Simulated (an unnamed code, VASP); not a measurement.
One calculation of Pt, two programs

```
Pt
1.0
     0.00000    1.98643    1.98643
     1.98643    0.00000    1.98643
     1.98643    1.98643    0.00000
Pt
1
Cartesian
  0.0000 0.0000 0.0000
```

Alike in both runs: functional PBE; k mesh 18 × 18 × 18; occupations fermi-dirac, width 0.05 eV; non-collinear spin, spin-orbit coupling.

The unnamed code relaxed the structure, and its values are those at the end. VASP's run is a single point on that final structure, the one shown.

|  | VASP | unnamed code |
| --- | --- | --- |
| version | VASP 6.6.1 | unnamed code |
| potentials or method | VASP PAW PBE potentials, release 64 (Pt), cutoff 520 eV | all-electron LAPW |

The unnamed code gave:

```
pressure (GPa) : 0.0
```

Task: What did VASP give for the same quantities?

Result: Pressure (GPa): -0.1.

The unnamed code ran all-electron here, and VASP with PAW potentials.

Cost of the runs:

|  | unnamed code | VASP |
| --- | --- | --- |
| wall time | 241 s | not given |
| run on | 2 threads | 1 core |
| processor | AMD EPYC 7R43 (Zen 3) | Intel Xeon 6975P-C (Granite Rapids) |
| launch command | `dft run input.yaml --threads 2 --pin off --max-ram 5120MiB --backend cpu --events-out ev --progress --plain --runs-dir out` | `mpirun -np 1 vasp_ncl > vasp.out` |

Each run was timed once on a host shared with other jobs, which can slow it. The unnamed code's time covers its whole relaxation, of 2 steps. The unnamed code was a development build. These times show the scale of the cost.
